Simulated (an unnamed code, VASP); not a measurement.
# Two plane-wave programs on Ti4Al12O

```
CELL_PARAMETERS angstrom
3.84475 3.84475 0.00000
-3.84475 3.84475 0.00000
0.00000 0.00000 8.62372
ATOMIC_POSITIONS crystal
Ti 0.97716 0.97768 0.99933
Ti 0.00184 0.49742 0.49702
Ti 0.49689 0.00236 0.49702
Ti 0.52157 0.52210 0.99932
Al 0.99383 0.99435 0.49830
Al 0.01090 0.48836 0.97811
Al 0.48783 0.01143 0.97810
Al 0.50491 0.50543 0.49829
Al 0.24937 0.24990 0.27889
Al 0.24937 0.74989 0.74606
Al 0.74937 0.24989 0.74606
Al 0.74937 0.74990 0.25017
Al 0.24937 0.24990 0.73165
Al 0.24937 0.74989 0.25718
Al 0.74937 0.24989 0.25718
Al 0.74937 0.74989 0.74170
O 0.24937 0.24989 0.06354
```

Alike in both runs: functional PBE; k mesh 3 × 3 × 2; occupations methfessel-paxton of order 1, width 0.1 eV; no spin polarisation.

The unnamed code relaxed the structure, and its values are those at the end. VASP's run is a single point on that final structure, the one shown.

|  | VASP | unnamed code |
| --- | --- | --- |
| version | VASP 6.6.1 | unnamed code |
| potentials or method | VASP PAW PBE potentials, release 64 (Ti_sv, Al, O) | plane-wave PAW DFT |
| plane-wave cutoff (eV) | 520 | 420 |
| valence electrons in the cell | 90 | 90 |

|  | VASP | unnamed code | unnamed code less VASP |
| --- | --- | --- | --- |
| rms of the force components (eV/Å) | 0.004 | 0.002 | -0.0020 |

The k mesh is coarse, so the values compare programs but aren't converged.

Cost of the runs:

|  | unnamed code | VASP |
| --- | --- | --- |
| wall time | 6.3 s | not given |
| run on | 8 threads | 1 core |
| processor | Intel Xeon Platinum 8488C (Sapphire Rapids) | AMD EPYC 9R45 (Zen 5) |
| launch command | `dft run input.yaml --threads 8 --pin off --max-ram 19783MiB --backend cpu --events-out ev --progress --plain --runs-dir out` | `mpirun -np 1 vasp_std > vasp.out` |

Each time is that of a single run on a host shared with other jobs, which can slow it. The unnamed code's time covers its whole relaxation, of 6 steps. The unnamed code was a development build.
